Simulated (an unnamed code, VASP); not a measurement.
# One calculation of Al8H, two programs

The input INCAR:

```
PREC = Accurate
ENCUT = 520
EDIFF = 1E-6
ISMEAR = 0
SIGMA = 0.1
LREAL = Auto
LASPH = True
NELM = 80
ALGO = Normal
ISIF = 2
LWAVE = False
LCHARG = True
LDIPOL = True
IDIPOL = 3
DIPOL = 0.5 0.5 0.300
GGA = PE
LELF = True
LVHAR = True
LVACPOTAV = True
NBANDS = 40
```

Contents of KPOINTS:

```
Automatic mesh
0
Gamma
  5 4 1
```

The input POSCAR:

```
Al8H
1.0
    5.7143028096      0.0000000000      0.0000000000
    0.0000000000      8.0812445328      0.0000000000
    0.0000000000      0.0000000000     22.2437981863
Al H
16 2
Direct
    0.2500000000      0.2500000000      0.1798254042
    0.2500000000      0.7500000000      0.1798254042
    0.7500000000      0.2500000000      0.1798254042
    0.7500000000      0.7500000000      0.1798254042
    0.0000000000      0.0000000000      0.2440489550
    0.0000000000      0.5000000000      0.2440489550
    0.5000000000      0.0000000000      0.2440489550
    0.5000000000      0.5000000000      0.2440489550
    0.2500000000      0.2500000000      0.3102692916
    0.2500000000      0.7500000000      0.3102692916
    0.7500000000      0.2500000000      0.3102692916
    0.7500000000      0.7500000000      0.3102692916
    0.0000000000      0.0000000000      0.3706110853
    0.0000000000      0.5000000000      0.3706110853
    0.5000000000      0.0000000000      0.3706110853
    0.5000000000      0.5000000000      0.3706110853
    0.7500000000     -0.0464037437      0.4874975980
    0.7500000000      0.0464037437      0.4874975980
```

Input for the unnamed code:

```yaml
crystal:
  lattice:
    - [5.7143028096, 0.0, 0.0]
    - [0.0, 8.0812445328, 0.0]
    - [0.0, 0.0, 22.2437981863]
  atoms:
    - { symbol: Al, position: [0.25, 0.25, 0.1798254042] }
    - { symbol: Al, position: [0.25, 0.75, 0.1798254042] }
    - { symbol: Al, position: [0.75, 0.25, 0.1798254042] }
    - { symbol: Al, position: [0.75, 0.75, 0.1798254042] }
    - { symbol: Al, position: [0.0, 0.0, 0.244048955] }
    - { symbol: Al, position: [0.0, 0.5, 0.244048955] }
    - { symbol: Al, position: [0.5, 0.0, 0.244048955] }
    - { symbol: Al, position: [0.5, 0.5, 0.244048955] }
    - { symbol: Al, position: [0.25, 0.25, 0.3102692916] }
    - { symbol: Al, position: [0.25, 0.75, 0.3102692916] }
    - { symbol: Al, position: [0.75, 0.25, 0.3102692916] }
    - { symbol: Al, position: [0.75, 0.75, 0.3102692916] }
    - { symbol: Al, position: [0.0, 0.0, 0.3706110853] }
    - { symbol: Al, position: [0.0, 0.5, 0.3706110853] }
    - { symbol: Al, position: [0.5, 0.0, 0.3706110853] }
    - { symbol: Al, position: [0.5, 0.5, 0.3706110853] }
    - { symbol: H, position: [0.75, -0.0464037437, 0.487497598] }
    - { symbol: H, position: [0.75, 0.0464037437, 0.487497598] }
basis:
  ecutwfc: 420
kpoints:
  mp_grid: { grid: [5, 4, 1] }
hamiltonian:
  xc: pbe
scf:
  occupations: { method: gaussian, width: 0.1 }
output:
  forces: true
  eigenvalues: true
efield:
  axis: 3
  dipole_correction: true
  ramp_width: 0.04
```

Alike in both runs: task single point; functional PBE; k mesh 5 × 4 × 1; occupations gaussian, width 0.1 eV; no spin polarisation.

|  | VASP | unnamed code |
| --- | --- | --- |
| version | VASP 6.6.1 | unnamed code |
| potentials or method | VASP PAW PBE potentials, release 64 (Al, H) | scalar-relativistic, plane waves, PAW |
| plane-wave cutoff (eV) | 520 | 420 |
| valence electrons in the cell | 50 | 50 |

|  | VASP | unnamed code | unnamed code less VASP |
| --- | --- | --- | --- |
| gap on the k mesh at the Fermi level (eV) | none | none | - |
| rms of the force components (eV/Å) | 0.097 | 0.097 | +0.0001 |
| work function, face that differs most (eV) | 3.89 | 3.88 | -0.003 |

Atom by atom the forces differ by 0.003 eV/Å (rms over components). A gap of «none» marks a metal or a gap that the smearing closes. The functional is the same, so the differences come from potentials, cutoffs and numerics.

Cost of the runs:

|  | unnamed code | VASP |
| --- | --- | --- |
| wall time | 28 s | not given |
| run on | 1 thread | 1 core |
| processor | Intel Xeon Platinum 8259CL (Skylake/Cascade Lake) | Intel Xeon 6975P-C (Granite Rapids) |
| launch command | `dft run input.yaml --threads 1 --pin off --max-ram 3072MiB --backend cpu --events-out ev --progress --plain --runs-dir out` | `mpirun -np 1 vasp_std > vasp.out` |

Each run was timed once on a shared host, so it is rough. A run may also have computed things that aren't shown. The unnamed code was a development build. These times show the scale of the cost.
